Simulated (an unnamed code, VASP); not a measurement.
# Two plane-wave programs on B2F

```xyz
3
Lattice="2.9547 0.0000 0.0000 -1.4774 2.5588 0.0000 0.0000 0.0000 3.8212" Properties=species:S:1:pos:R:3 pbc="T T T"
B     0.0000    1.7059    1.9106
B     1.4774    0.8529    1.9106
F     0.0000    0.0000    0.0000
```

Alike in both runs: task relaxation of cell and atoms; functional PBE; k mesh 18 × 18 × 12; occupations gaussian, width 0.1 eV; no spin polarisation.

```csv
,VASP,unnamed code
version,VASP 6.6.1,unnamed code
potentials or method,"VASP PAW PBE potentials, release 64 (B, F)","scalar-relativistic, plane waves, PAW"
plane-wave cutoff (eV),600,420
valence electrons in the cell,13,13
```

```tsv
	VASP	unnamed code	unnamed code less VASP
gap on the k mesh at the Fermi level, each at its own relaxed structure (eV)	none	none	-
relaxed volume (Å³/atom)	9.65	9.66	+0.008
relaxed length of the cell vector where the two differ most in proportion (Å)	3.820	3.822	+0.0017
```

A gap of «none» marks a metal or a gap that the smearing closes.

Run times:

- unnamed code: 15 s of wall time on 1 thread of an AMD EPYC 7R13 (Zen 3), started by `dft run input.yaml --threads 1 --pin off --max-ram 2560MiB --backend cpu --events-out ev --progress --plain --runs-dir out`.

Each run was timed once on a host shared with other jobs, which can slow it. The unnamed code's time covers its whole relaxation, of 4 steps. The unnamed code was a development build.
